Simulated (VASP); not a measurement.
Write the native input for VASP 6.6.1 that does the following.

```
Task                   : single point
Functional             : PBE
Dispersion             : D3(BJ)
Potentials or basis    : VASP PAW PBE potentials, release 64 (In_d, Sb)
Cutoff                 : 400 eV
k mesh                 : 6 × 6 × 1
Occupations            : gaussian, width 0.05 eV
Spin                   : no spin polarisation
Dipole correction      : yes
Further INCAR settings : ALGO = Normal; EDIFF = 1e-06; NBANDS = 26; NELMDL = -8
```

The structure of InSb lies in POSCAR:

```
InSb
1.0
    4.6453223757      0.0000000000      0.0000000000
   -2.3226611879      4.0229671861      0.0000000000
    0.0000000000      0.0000000000     19.0491149520
In Sb
2 2
Direct
    0.3333333333      0.6666666667      0.2768925217
    0.8888888889      1.4444444444      0.5485354558
    0.6666666667      0.3333333333      0.2362314476
    1.2222222222      1.1111111111      0.5078743816
```

This cell differs from its parent crystal: layers slid over each other.

One way to write it, as run:

INCAR

```
PREC = Accurate ; ENCUT = 400
EDIFF = 1E-6 ; ISMEAR = 0
SIGMA = 0.05 ; LREAL = F
LASPH = T ; NELM = 120
ALGO = Normal ; ISIF = 2
LWAVE = F ; LCHARG = F
LDIPOL = T ; IDIPOL = 3
DIPOL = 0.5 0.5 0.392 ; GGA = PE
IVDW = 12 ; NBANDS = 26
GGA_COMPAT = F ; NELMDL = -8
```

KPOINTS

```
Automatic mesh
0
Gamma
  6 6 1
```

Potentials or basis: VASP PAW PBE potentials, release 64 (In_d, Sb).

Command:

```console
$ cat potpaw_PBE.64/In_d/POTCAR potpaw_PBE.64/Sb/POTCAR > POTCAR
$ mpirun -np 1 vasp_std > vasp.out
```

Results of the run:

```
Largest force              : 0.111 eV/Å
Band gap on the k mesh     : 0.16 eV
Dispersion energy per atom : -0.179 eV
```

Caveat: the cell differs from its parent crystal (layers slid over each other); semilocal functionals underestimate gaps, and a narrow one can read as zero; spin-orbit coupling is left out, which moves the levels of the heavy elements.

It took 2.9 min on 1 thread of Intel Xeon 8481C, with other jobs on the host, peak memory 0.37 GiB.
